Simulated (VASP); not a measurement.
# SiO2 in VASP: notebook, part 2 of 2

VASP 6.6.1.

## (3) Single point, LDA (biaxial strain in the a-b plane: -3.0 %, then relaxed in part)

Input file INCAR:

```
PREC = Accurate
ENCUT = 520
EDIFF = 1E-6
ISMEAR = 0
SIGMA = 0.02
LREAL = False
LASPH = True
NELM = 60
ALGO = Normal
ISIF = 2
LWAVE = False
LCHARG = False
NBANDS = 44
```

Input file KPOINTS:

```
Automatic mesh
0
Gamma
  6 6 4
```

Input file POSCAR:

```
SiO2
1.0
    4.8645547980      0.0000000000      0.0000000000
   -2.4322773990      4.2128280332      0.0000000000
    0.0000000000      0.0000000000      8.5941285273
Si O
4 8
Direct
    0.6666666667      0.3333333333      0.9358185318
    0.6666666667      0.3333333333      0.5641814682
    0.3333333333      0.6666666667      0.0641814682
    0.3333333333      0.6666666667      0.4358185318
    0.0000000000      0.3865804685      0.0000000000
    0.3865804685      0.3865804685      0.5000000000
    0.6134195315      0.0000000000      0.5000000000
    0.6134195315      0.6134195315      0.0000000000
    0.0000000000      0.6134195315      0.5000000000
    0.6666666667      0.3333333333      0.7500000000
    0.3333333333      0.6666666667      0.2500000000
    0.3865804685      0.0000000000      0.0000000000
```

Potentials or basis: VASP PAW LDA potentials, release 64 (Si, O).

On the command line:

```
> cat potpaw_LDA.64/Si/POTCAR potpaw_LDA.64/O/POTCAR > POTCAR
> mpirun -np 1 vasp_std > vasp.out
```

OUTCAR:

```text
PREC = Accurate
   ENCUT = 520
   EDIFF = 1E-6
   ISMEAR = 0
   LREAL = False
   LASPH = True
   NELM = 60
   ISIF = 2

 ion  position               nearest neighbor table
   1  0.667  0.333  0.936-  10 1.60   5 1.61  12 1.61   8 1.61   3 3.02   3 3.02   3 3.02
   2  0.667  0.333  0.564-  10 1.60   7 1.61   9 1.61   6 1.61   4 3.02   4 3.02   4 3.02
   3  0.333  0.667  0.064-  11 1.60  12 1.61   5 1.61   8 1.61   1 3.02   1 3.02   1 3.02
   4  0.333  0.667  0.436-  11 1.60   9 1.61   7 1.61   6 1.61   2 3.02   2 3.02   2 3.02
   5  0.000  0.387  0.000-   1 1.61   3 1.61
   6  0.387  0.387  0.500-   2 1.61   4 1.61
   7  0.613  0.000  0.500-   2 1.61   4 1.61
   8  0.613  0.613  0.000-   3 1.61   1 1.61
   9  0.000  0.613  0.500-   4 1.61   2 1.61
  10  0.667  0.333  0.750-   1 1.60   2 1.60
  11  0.333  0.667  0.250-   3 1.60   4 1.60
  12  0.387  0.000  0.000-   3 1.61   1 1.61

  LATTYP: Found a hexagonal cell.
 ALAT       =     4.8645547980
 C/A-ratio  =     1.7666834652

  Lattice vectors:

 A1 = (   4.8645547980,   0.0000000000,   0.0000000000)
 A2 = (  -2.4322773990,   4.2128280332,   0.0000000000)
 A3 = (   0.0000000000,   0.0000000000,   8.5941285273)

Analysis of symmetry for initial positions (statically):
=====================================================================
 Subroutine PRICEL returns:
 Original cell was already a primitive cell.

 Routine SETGRP: Setting up the symmetry group for a
 hexagonal supercell.

 Subroutine GETGRP returns: Found 12 space group operations
 (whereof  6 operations were pure point group operations)
 out of a pool of 24 trial point group operations.

The static configuration has the point symmetry D_3 .
 The point group associated with its full space group is D_6 .

Analysis of symmetry for dynamics (positions and initial velocities):
=====================================================================
 Subroutine PRICEL returns:
 Original cell was already a primitive cell.

 Routine SETGRP: Setting up the symmetry group for a
 hexagonal supercell.

 Subroutine GETGRP returns: Found 12 space group operations
 (whereof  6 operations were pure point group operations)
 out of a pool of 24 trial point group operations.

The dynamic configuration has the point symmetry D_3 .
 The point group associated with its full space group is D_6 .

 Subroutine INISYM returns: Found 12 space group operations
 (whereof  6 operations are pure point group operations),
 and found     1 'primitive' translations

----------------------------------------------------------------------------------------

                                     Primitive cell

  volume of cell :     176.1241

  direct lattice vectors                    reciprocal lattice vectors
     4.864554798  0.000000000  0.000000000     0.205568658  0.118685120  0.000000000
    -2.432277399  4.212828033  0.000000000     0.000000000  0.237370240  0.000000000
     0.000000000  0.000000000  8.594128527     0.000000000  0.000000000  0.116358511

  length of vectors
     4.864554798  4.864554798  8.594128527     0.237370240  0.237370240  0.116358511

  position of ions in fractional coordinates (direct lattice)
     0.666666667  0.333333333  0.935818532
[... 77 lines left out ...]
   number of dos      NEDOS =    301   number of ions     NIONS =     12
   total plane-waves  NPLWV =  82944
   dimension x,y,z NGX =    36 NGY =   36 NGZ =   64
   dimension x,y,z NGXF=    72 NGYF=   72 NGZF=  128
   ions per type =               4   8
   NGX,Y,Z   is equivalent  to a cutoff of  12.30, 12.30, 12.38 a.u.
   NGXF,Y,Z  is equivalent  to a cutoff of  24.61, 24.61, 24.76 a.u.
 SYSTEM =  unknown system
   PREC   = accura    normal or accurate (medium, high low for compatibility)
   ISTART =      0    job   : 0-new  1-cont  2-samecut
   ICHARG =      2    charge: 1-file 2-atom 10-const
   ISPIN  =      1    spin polarized calculation?
   LNONCOLLINEAR =      F non collinear calculations
   LSORBIT =      F    spin-orbit coupling
   LASPH  =      T    aspherical Exc in radial PAW
   ENCUT  =  520.0 eV  38.22 Ry    6.18 a.u.   9.04  9.04 15.98*2*pi/ulx,y,z
   NELM   =     60;   NELMIN=  2; NELMDL= -5     # of ELM steps
   EDIFF  = 0.1E-05   stopping-criterion for ELM
   LREAL  =      F    real-space projection
   EDIFFG = 0.1E-04   stopping-criterion for IOM
   NSW    =      0    number of steps for IOM
   IBRION =     -1    ionic relax: 0-MD 1-quasi-New 2-CG
   NFREE  =      0    steps in history (QN), initial steepest desc. (CG)
   ISIF   =      2    stress and relaxation
   ISYM   =      2    0-nonsym 1-usesym 2-fastsym
   POTIM  = 0.5000    time-step for ionic-motion
   TEBEG  =    0.0;   TEEND  =   0.0 temperature during run
   PSTRESS=    0.0 pullay stress
   NELECT =      64.0000    total number of electrons
   NUPDOWN=      -1.0000    fix difference up-down
   EMIN   =  10.00;   EMAX   =-10.00  energy-range for DOS
   EFERMI =   0.00;   METHOD = LEGACY
   ISMEAR =     0;   SIGMA  =   0.02  broadening in eV -4-tet -1-fermi 0-gaus
   EFERMI_NEDOS =   21; number of points for ismear=-14 and -15
   IALGO  =     38    algorithm
   IMIX   =      4    mixing-type and parameters
     AMIX     =   0.40;   BMIX     =  1.00
     AMIX_MAG =   1.60;   BMIX_MAG =  1.00
  volume/ion in A,a.u.               =      14.68        99.05
  Fermi-wavevector in a.u.,A,eV,Ry     =   1.168231  2.207636 18.568726  1.364763
  Thomas-Fermi vector in A             =   2.304720
   LORBIT       =      0    0 simple, 1 ext, 2 COOP (PROOUT), +10 PAW based schemes
   GGA     = CA    functional components
   LHFCALC =     F    Hartree Fock is set to
   AEXX    =    0.0000 exact exchange contribution
   IVDW    =     0    specifies the selected vdW correction
   LEPSILON=     F    determine dielectric tensor
   LRPA    =     F    only Hartree local field effects (RPA)
 non-spin polarized calculation
 Gauss-broadening in eV      SIGMA  =   0.02
  energy-cutoff  :      520.00
  volume of cell :      176.12
 maximum number of plane-waves:      4767
   NGX = 19   NGY = 19   NGZ = 31

 number of electron      64.0000011 magnetization

 Free energy of the ion-electron system (eV)
  ---------------------------------------------------
  ext. energy  EPLUGINS =         0.00000000
  ---------------------------------------------------
  free energy    TOTEN  =      -103.62645506 eV

  energy without entropy =     -103.62645506  energy(sigma->0) =     -103.62645506

 E-fermi :  -0.0659     XC(G=0):  -8.7880

 val. band max:       -0.2336374005   @ k =   0.0000   0.0000   0.2500
 cond. band min:       5.2300599851   @ k =   0.0000   0.0000   0.0000
 fundamental gap:      5.4636973857
 Fermi energy:        -0.0659333197

 k-point     1 :       0.0000    0.0000    0.0000
  band No.  band energies     occupation
      1     -19.6021      2.00000
      2     -19.2060      2.00000
      3     -18.0828      2.00000
      4     -17.4226      2.00000
      5     -17.3346      2.00000
      6     -17.3346      2.00000
[... 976 lines left out ...]
     43      10.4009      0.00000
     44      10.4009      0.00000

------------------------ aborting loop because EDIFF is reached ----------------------------------------

  FORCE on cell =-STRESS in cart. coord.  units (eV):
  Direction    XX          YY          ZZ          XY          YZ          ZX
  --------------------------------------------------------------------------------------
  -------------------------------------------------------------------------------------
  Total        2.5179056      2.5179056      0.5855478      0.0000000      0.0000000      0.0000000
  in kB       22.9050557     22.9050557      5.3266509      0.0000000      0.0000000      0.0000000
  external PRESSURE =      17.0455874 kB  Pullay stress =       0.0000000 kB

 VOLUME and BASIS-vectors are now :
 -----------------------------------------------------------------------------
  energy-cutoff  :      520.00
  volume of cell :      176.12
      direct lattice vectors                 reciprocal lattice vectors
     4.864554798  0.000000000  0.000000000     0.205568658  0.118685120  0.000000000
    -2.432277399  4.212828033  0.000000000     0.000000000  0.237370240  0.000000000
     0.000000000  0.000000000  8.594128527     0.000000000  0.000000000  0.116358511

 POSITION                                       TOTAL-FORCE (eV/Angst)
 -----------------------------------------------------------------------------------
      2.43228      1.40428      8.04254         0.000000     -0.000000     -0.027845
      2.43228      1.40428      4.84865         0.000000     -0.000000      0.027845
     -0.00000      2.80855      0.55158         0.000000     -0.000000      0.027845
     -0.00000      2.80855      3.74548         0.000000     -0.000000     -0.027845
     -0.94027      1.62860      0.00000         0.017130     -0.029671      0.000000
      0.94027      1.62860      4.29706        -0.017130     -0.029671      0.000000
      2.98401      0.00000      4.29706         0.034261     -0.000000      0.000000
      1.49201      2.58423      0.00000         0.017130      0.029671      0.000000
     -1.49201      2.58423      4.29706        -0.017130      0.029671      0.000000
      2.43228      1.40428      6.44560         0.000000     -0.000000      0.000000
     -0.00000      2.80855      2.14853         0.000000     -0.000000      0.000000
      1.88054      0.00000      0.00000        -0.034261     -0.000000      0.000000
 -----------------------------------------------------------------------------------
    total drift:                                0.000000     -0.000000      0.000000

  FREE ENERGIE OF THE ION-ELECTRON SYSTEM (eV)
  ---------------------------------------------------
  free  energy   TOTEN  =      -103.6264550572 eV

  energy  without entropy=     -103.6264550572  energy(sigma->0) =     -103.62645506
```

It took 3.4 min on 1 thread of Intel Xeon 8259CL, shared host; peak memory 0.28 GiB.

What came out:

```yaml
Free_energy: -103.6265 eV
Pressure: 1.7 GPa
Largest_force: 0.034 eV/Å
Band_gap_on_the_k_mesh: 5.46 eV (least direct gap 5.56 eV)
```

Forces in eV/Å, atoms in the order of the input:
```
Si   0.000  0.000 -0.028
Si   0.000  0.000  0.028
Si   0.000  0.000  0.028
Si   0.000  0.000 -0.028
O    0.017 -0.030  0.000
O   -0.017 -0.030  0.000
O    0.034  0.000  0.000
O    0.017  0.030  0.000
O   -0.017  0.030  0.000
O    0.000  0.000  0.000
O    0.000  0.000  0.000
O   -0.034  0.000  0.000
```

Caveat: the cell differs from its parent crystal (biaxial strain in the a-b plane: -3.0 %, then relaxed in part). A k mesh can miss the band edges.

## (4) Single point, LDA

This run uses another cell than the first one, of 14.68 Å³/atom.

Input file INCAR:

```
SYSTEM = SiO2
ALGO = Normal
EDIFF = 1E-6
ENCUT = 520
ISIF = 2
ISMEAR = 0
LASPH = .True.
LCHARG = .False.
LREAL = .False.
LWAVE = .False.
NBANDS = 44
NELM = 80
PREC = Accurate
SIGMA = 0.02
```

Input file KPOINTS:

```
k-points
0
Gamma
  6 6 4
  0 0 0
```

POSCAR is that of step 3.

On the command line:

```
> cat potpaw_LDA.64/Si/POTCAR potpaw_LDA.64/O/POTCAR > POTCAR
> mpirun -np 1 vasp_std > vasp.out
```

It took 4 min on 1 thread of Intel Xeon 8259CL, shared host; peak memory 0.28 GiB.

The run converged. Its results:

```
Free energy            : -103.6265 eV
Pressure               : 1.7 GPa
Largest force          : 0.034 eV/Å
Band gap on the k mesh : 5.46 eV (least direct gap 5.56 eV)
```

Forces on the atoms (eV/Å):
```
Si   0.000  0.000 -0.028
Si   0.000  0.000  0.028
Si   0.000  0.000  0.028
Si   0.000  0.000 -0.028
O    0.017 -0.030  0.000
O   -0.017 -0.030  0.000
O    0.034  0.000  0.000
O    0.017  0.030  0.000
O   -0.017  0.030  0.000
O    0.000  0.000  0.000
O    0.000  0.000  0.000
O   -0.034  0.000  0.000
```

Stress tensor (GPa, compression positive):
```
2.29 0.00 0.00
0.00 2.29 0.00
0.00 0.00 0.53
```

Levels at points of the mesh, in eV from the valence-band top:
| k point | band 30 | band 31 | band 32 | band 33 | band 34 | band 35 |
| --- | --- | --- | --- | --- | --- | --- |
| (0.00, 0.00, 0.00) | -0.73 | -0.10 | -0.10 | 5.46 | 7.94 | 8.09 |
| (0.50, 0.00, 0.00) | -0.75 | -0.64 | -0.09 | 7.82 | 8.39 | 8.62 |
| (0.00, 0.00, 0.50) | -0.65 | -0.14 | -0.14 | 6.29 | 6.29 | 9.03 |
| (0.50, 0.00, 0.50) | -0.76 | -0.41 | -0.41 | 8.22 | 8.22 | 8.59 |
